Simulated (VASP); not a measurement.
# Sc (Im-3m) in VASP: a series of runs

Sc is run at these levels: PBE; tasks: single point, relaxation of cell and atoms.

Everything below comes from runs of VASP 6.6.1. Logs are shortened: lines on timing, memory, paths and dates and some standing lists are left out, and cuts for length are marked.

**1. The cell of the first run**

The structure is cubic, space group Im-3m (No. 229). The conventional cell has a = 3.725 Å, b = 3.725 Å, c = 3.725 Å, α = 90.00°, β = 90.00°, γ = 90.00°. Sc (site symmetry m-3m) has 14 Sc at 3.23 to 3.73 Å within 4.2 Å.

This isn't the form of Sc at room conditions, which is hcp.

**2. Single point, PBE, collinear spin (25.84 Å³/atom)**

The input, INCAR:

```
PREC = Accurate
ENCUT = 520
EDIFF = 1E-7
ISMEAR = -1
SIGMA = 0.05
LREAL = False
LASPH = True
NELM = 150
ALGO = Normal
ISIF = 2
LWAVE = False
LCHARG = True
ISPIN = 2
MAGMOM = 1
LORBIT = 11
LMAXMIX = 4
GGA = PE
LELF = True
LVHAR = True
NBANDS = 16
```

The input, KPOINTS:

```
regular mesh
0
Gamma
  14 14 14
```

The input, POSCAR:

```
Sc
1.0
   -1.8625317563      1.8625317563      1.8625317563
    1.8625317563     -1.8625317563      1.8625317563
    1.8625317563      1.8625317563     -1.8625317563
Sc
1
Direct
    0.0000000000      0.0000000000      0.0000000000
```

Potentials or basis: VASP PAW PBE potentials, release 64 (Sc_sv).

The run is started by

```
$ cat potpaw_PBE.64/Sc_sv/POTCAR > POTCAR
$ mpirun -np 1 vasp_std > vasp.out
```

OUTCAR:

```text
PREC = Accurate
   ENCUT = 520
   EDIFF = 1E-7
   ISMEAR = -1
   LREAL = False
   LASPH = True
   NELM = 150
   ISIF = 2
   ISPIN = 2
   LORBIT = 11
   GGA = PE

 ion  position               nearest neighbor table
   1  0.000  0.000  0.000-

  LATTYP: Found a body centered cubic cell.
 ALAT       =     3.7250635126

  Lattice vectors:

 A1 = (  -1.8625317563,   1.8625317563,   1.8625317563)
 A2 = (   1.8625317563,  -1.8625317563,   1.8625317563)
 A3 = (   1.8625317563,   1.8625317563,  -1.8625317563)

Analysis of symmetry for initial positions (statically):
=====================================================================
 Subroutine PRICEL returns:
 Original cell was already a primitive cell.

 Routine SETGRP: Setting up the symmetry group for a
 body centered cubic supercell.

 Subroutine GETGRP returns: Found 48 space group operations
 (whereof 48 operations were pure point group operations)
 out of a pool of 48 trial point group operations.

The static configuration has the point symmetry O_h .

Analysis of symmetry for dynamics (positions and initial velocities):
=====================================================================
 Subroutine PRICEL returns:
 Original cell was already a primitive cell.

 Routine SETGRP: Setting up the symmetry group for a
 body centered cubic supercell.

 Subroutine GETGRP returns: Found 48 space group operations
 (whereof 48 operations were pure point group operations)
 out of a pool of 48 trial point group operations.

The dynamic configuration has the point symmetry O_h .

Analysis of structural, dynamic, and magnetic symmetry:
=====================================================================
 Subroutine PRICEL returns:
 Original cell was already a primitive cell.

 Routine SETGRP: Setting up the symmetry group for a
 body centered cubic supercell.

 Subroutine GETGRP returns: Found 48 space group operations
 (whereof 48 operations were pure point group operations)
 out of a pool of 48 trial point group operations.

The overall configuration has the point symmetry O_h .

 Subroutine INISYM returns: Found 48 space group operations
 (whereof 48 operations are pure point group operations),
 and found     1 'primitive' translations

----------------------------------------------------------------------------------------

                                     Primitive cell

  volume of cell :      25.8447

  direct lattice vectors                    reciprocal lattice vectors
    -1.862531756  1.862531756  1.862531756     0.000000000  0.268451799  0.268451799
     1.862531756 -1.862531756  1.862531756     0.268451799  0.000000000  0.268451799
     1.862531756  1.862531756 -1.862531756     0.268451799  0.268451799  0.000000000

  length of vectors
     3.225999633  3.225999633  3.225999633     0.379648174  0.379648174  0.379648174

  position of ions in fractional coordinates (direct lattice)
     0.000000000  0.000000000  0.000000000

  ion indices of the primitive-cell ions
   primitive index   ion index
                 1           1

----------------------------------------------------------------------------------------

 KPOINTS: regular mesh

Automatic generation of k-mesh.
 Grid dimensions read from file:
 generate k-points for:   14   14   14

 Generating k-lattice:

  Cartesian coordinates                     Fractional coordinates (reciprocal lattice)
     0.000000000  0.019175128  0.019175128     0.071428571  0.000000000  0.000000000
     0.019175128  0.000000000  0.019175128     0.000000000  0.071428571  0.000000000
     0.019175128  0.019175128  0.000000000     0.000000000  0.000000000  0.071428571

  Length of vectors
     0.027117727  0.027117727  0.027117727

  Shift w.r.t. Gamma in fractional coordinates (k-lattice)
     0.000000000  0.000000000  0.000000000

 Subroutine IBZKPT returns following result:
 ===========================================

 Found    104 irreducible k-points:

 Following reciprocal coordinates:
            Coordinates               Weight
  0.000000  0.000000  0.000000      1.000000
  0.071429  0.000000  0.000000     12.000000
  0.142857  0.000000  0.000000     12.000000
  0.214286  0.000000  0.000000     12.000000
  0.285714  0.000000  0.000000     12.000000
  0.357143  0.000000  0.000000     12.000000
[... 16 lines left out ...]
  0.285714  0.285714  0.000000     24.000000
  0.357143  0.285714  0.000000     24.000000
 [... further k-points ...]
   k-points           NKPTS =    104   k-points in BZ     NKDIM =    104   number of bands    NBANDS=     16
   number of dos      NEDOS =    301   number of ions     NIONS =      1
   total plane-waves  NPLWV =  13824
   dimension x,y,z NGX =    24 NGY =   24 NGZ =   24
   dimension x,y,z NGXF=    48 NGYF=   48 NGZF=   48
   ions per type =               1
   NGX,Y,Z   is equivalent  to a cutoff of  12.37, 12.37, 12.37 a.u.
   NGXF,Y,Z  is equivalent  to a cutoff of  24.74, 24.74, 24.74 a.u.
 SYSTEM =  unknown system
   PREC   = accura    normal or accurate (medium, high low for compatibility)
   ISTART =      0    job   : 0-new  1-cont  2-samecut
   ICHARG =      2    charge: 1-file 2-atom 10-const
   ISPIN  =      2    spin polarized calculation?
   LNONCOLLINEAR =      F non collinear calculations
   LSORBIT =      F    spin-orbit coupling
   LASPH  =      T    aspherical Exc in radial PAW
   ENCUT  =  520.0 eV  38.22 Ry    6.18 a.u.   6.00  6.00  6.00*2*pi/ulx,y,z
   NELM   =    150;   NELMIN=  2; NELMDL= -5     # of ELM steps
   EDIFF  = 0.1E-06   stopping-criterion for ELM
   LREAL  =      F    real-space projection
   EDIFFG = 0.1E-05   stopping-criterion for IOM
   NSW    =      0    number of steps for IOM
   IBRION =     -1    ionic relax: 0-MD 1-quasi-New 2-CG
   NFREE  =      0    steps in history (QN), initial steepest desc. (CG)
   ISIF   =      2    stress and relaxation
   ISYM   =      2    0-nonsym 1-usesym 2-fastsym
   POTIM  = 0.5000    time-step for ionic-motion
   TEBEG  =    0.0;   TEEND  =   0.0 temperature during run
   PSTRESS=    0.0 pullay stress
   NELECT =      11.0000    total number of electrons
   NUPDOWN=      -1.0000    fix difference up-down
   EMIN   =  10.00;   EMAX   =-10.00  energy-range for DOS
   EFERMI =   0.00;   METHOD = LEGACY
   ISMEAR =    -1;   SIGMA  =   0.05  broadening in eV -4-tet -1-fermi 0-gaus
   EFERMI_NEDOS =   21; number of points for ismear=-14 and -15
   IALGO  =     38    algorithm
   IMIX   =      4    mixing-type and parameters
     AMIX     =   0.40;   BMIX     =  1.00
     AMIX_MAG =   1.60;   BMIX_MAG =  1.00
  volume/ion in A,a.u.               =      25.84       174.41
  Fermi-wavevector in a.u.,A,eV,Ry     =   1.231446  2.327096 20.632681  1.516459
  Thomas-Fermi vector in A             =   2.366255
   LORBIT       =     11    0 simple, 1 ext, 2 COOP (PROOUT), +10 PAW based schemes
   GGA     = PE    functional components
   LHFCALC =     F    Hartree Fock is set to
   AEXX    =    0.0000 exact exchange contribution
   IVDW    =     0    specifies the selected vdW correction
   LEPSILON=     F    determine dielectric tensor
   LRPA    =     F    only Hartree local field effects (RPA)
 spin polarized calculation
  energy-cutoff  :      520.00
  volume of cell :       25.84
 maximum number of plane-waves:       712
   NGX = 11   NGY = 11   NGZ = 11

 number of electron      10.9999996 magnetization       0.0007548

 number of electron      10.9999996 magnetization      -0.0010237

 Free energy of the ion-electron system (eV)
  ---------------------------------------------------
  ext. energy  EPLUGINS =         0.00000000
  ---------------------------------------------------
  free energy    TOTEN  =        -6.15007272 eV

  energy without entropy =       -6.12817782  energy(sigma->0) =       -6.13912527

 E-fermi :   3.5113     XC(G=0):  -9.6956

 val. band max:        3.5035259317   @ k =  -0.4286   0.4286   0.1429
 cond. band min:       3.5197698092   @ k =   0.2857   0.1429   0.1429
 fundamental gap:      0.0162438775
 Fermi energy:         3.5112690340

 spin component 1

 k-point     1 :       0.0000    0.0000    0.0000
  band No.  band energies     occupation
      1     -46.2043      1.00000
      2     -24.6362      1.00000
      3     -24.6362      1.00000
      4     -24.6362      1.00000
      5      -1.6247      1.00000
      6       4.8985      0.00000
[... 8 lines left out ...]
     15      21.6154      0.00000
     16      23.3402      0.00000

 k-point     2 :       0.0714    0.0000    0.0000
  band No.  band energies     occupation
      1     -46.2018      1.00000
      2     -24.6532      1.00000
      3     -24.6416      1.00000
      4     -24.6362      1.00000
      5      -1.4937      1.00000
      6       4.8353      0.00000
[... 8 lines left out ...]
     15      21.5120      0.00000
     16      22.1839      0.00000
[... 387 lines left out ...]
      5       2.6173      1.00000
      6       3.2975      0.98629
[... 8 lines left out ...]
     15      20.8651      0.00000
     16      25.7347      0.00000

 k-point    24 :       0.3571    0.2857    0.0000
  band No.  band energies     occupation
      1     -46.1468      1.00000
      2     -24.8900      1.00000
      3     -24.8385      1.00000
      4     -24.6770      1.00000
      5       2.9356      0.99999
      6       3.3118      0.98183
[... 8 lines left out ...]
     15      20.5473      0.00000
     16      25.6197      0.00000

 [... further k-points ...]

 spin component 2

 k-point     1 :       0.0000    0.0000    0.0000
  band No.  band energies     occupation
      1     -46.2047      1.00000
      2     -24.6366      1.00000
      3     -24.6366      1.00000
      4     -24.6366      1.00000
      5      -1.6255      1.00000
      6       4.8979      0.00000
[... 8 lines left out ...]
     15      21.6146      0.00000
     16      23.3396      0.00000

 k-point     2 :       0.0714    0.0000    0.0000
  band No.  band energies     occupation
      1     -46.2022      1.00000
      2     -24.6537      1.00000
      3     -24.6421      1.00000
      4     -24.6367      1.00000
      5      -1.4946      1.00000
      6       4.8347      0.00000
[... 8 lines left out ...]
     15      21.5113      0.00000
     16      22.1832      0.00000
[... 387 lines left out ...]
      5       2.6165      1.00000
      6       3.2968      0.98648
[... 8 lines left out ...]
     15      20.8642      0.00000
     16      25.7339      0.00000

 k-point    24 :       0.3571    0.2857    0.0000
  band No.  band energies     occupation
      1     -46.1472      1.00000
      2     -24.8904      1.00000
      3     -24.8390      1.00000
      4     -24.6774      1.00000
      5       2.9349      0.99999
      6       3.3110      0.98210
[... 8 lines left out ...]
     15      20.5464      0.00000
     16      25.6189      0.00000

 [... further k-points ...]

------------------------ aborting loop because EDIFF is reached ----------------------------------------

  FORCE on cell =-STRESS in cart. coord.  units (eV):
  Direction    XX          YY          ZZ          XY          YZ          ZX
  --------------------------------------------------------------------------------------
  -------------------------------------------------------------------------------------
  Total       -0.3042037     -0.3042037     -0.3042037      0.0000000      0.0000000     -0.0000000
  in kB      -18.8583646    -18.8583646    -18.8583646      0.0000000      0.0000000     -0.0000000
  external PRESSURE =     -18.8583646 kB  Pullay stress =       0.0000000 kB

 VOLUME and BASIS-vectors are now :
 -----------------------------------------------------------------------------
  energy-cutoff  :      520.00
  volume of cell :       25.84
      direct lattice vectors                 reciprocal lattice vectors
    -1.862531756  1.862531756  1.862531756     0.000000000  0.268451799  0.268451799
     1.862531756 -1.862531756  1.862531756     0.268451799  0.000000000  0.268451799
     1.862531756  1.862531756 -1.862531756     0.268451799  0.268451799  0.000000000

 POSITION                                       TOTAL-FORCE (eV/Angst)
 -----------------------------------------------------------------------------------
      0.00000      0.00000      0.00000        -0.000000     -0.000000      0.000000
 -----------------------------------------------------------------------------------
    total drift:                                0.000000      0.000000     -0.000000

  FREE ENERGIE OF THE ION-ELECTRON SYSTEM (eV)
  ---------------------------------------------------
  free  energy   TOTEN  =        -6.1500727196 eV

  energy  without entropy=       -6.1281778155  energy(sigma->0) =       -6.13912527

 total charge

# of ion       s       p       d       tot
------------------------------------------
    1        2.261   6.103   0.956   9.320

 magnetization (x)

# of ion       s       p       d       tot
------------------------------------------
    1       -0.000  -0.000  -0.000  -0.001
```

It took 2.5 min on 1 thread of Intel Xeon 8259CL, shared host; peak memory 0.19 GiB.

What came out:

```
Free energy                                           : -6.1501 eV
Pressure                                              : -1.9 GPa
Net moment                                            : 0.00 μB per cell
Valence electrons inside the program's atomic spheres : Sc 9.32
```

**3. Single point, PBE, collinear spin (26.84 Å³/atom)**

This run uses another cell than the first one, of 26.84 Å³/atom.

The input, INCAR:

```
PREC = Accurate ; ENCUT = 520
EDIFF = 1E-6 ; ISMEAR = -1
SIGMA = 0.05 ; LREAL = False
LASPH = True ; NELM = 150
ALGO = Normal ; ISIF = 2
LWAVE = False ; LCHARG = False
ISPIN = 2 ; MAGMOM = 1
LORBIT = 11 ; LMAXMIX = 4
GGA = PE ; NBANDS = 16
```

KPOINTS is that of step 2.

The input, POSCAR:

```
Sc
1.0
   -1.8861106107      1.8861106107      1.8861106107
    1.8861106107     -1.8861106107      1.8861106107
    1.8861106107      1.8861106107     -1.8861106107
Sc
1
Direct
    0.0000000000      0.0000000000      0.0000000000
```

Potentials or basis: VASP PAW PBE potentials, release 64 (Sc_sv).

The run is started by

```
$ cat potpaw_PBE.64/Sc_sv/POTCAR > POTCAR
$ mpirun -np 1 vasp_std > vasp.out
```

Run time: 2.7 min. Hardware: 1 thread of Intel Xeon 8259CL, shared host; peak memory 0.19 GiB.

Results (log left out):

| Quantity | Value |
| --- | --- |
| Free energy | -6.1334 eV |
| Pressure | -3.5 GPa |
| Net moment | 0.00 μB per cell |
| Valence electrons inside the program's atomic spheres | Sc 9.29 |

Levels at points of the mesh, in eV from the Fermi level:
Spin up:
```
           k point  band 3  band 4  band 5  band 6  band 7  band 8
(0.00, 0.00, 0.00)  -28.26  -28.26   -5.05    1.34    1.34    1.34
(0.50, 0.00, 0.00)  -28.36  -28.26   -1.65    0.29    0.31    2.56
(0.50, 0.50, 0.50)  -28.47  -28.47   -1.05   -1.05    3.48    3.48
```
Spin down:
```
           k point  band 3  band 4  band 5  band 6  band 7  band 8
(0.00, 0.00, 0.00)  -28.26  -28.26   -5.05    1.34    1.34    1.34
(0.50, 0.00, 0.00)  -28.36  -28.26   -1.66    0.29    0.31    2.56
(0.50, 0.50, 0.50)  -28.47  -28.47   -1.05   -1.05    3.48    3.48
```

Caveat: the cell stands under tension.

(Continued in part 2 of 2.)
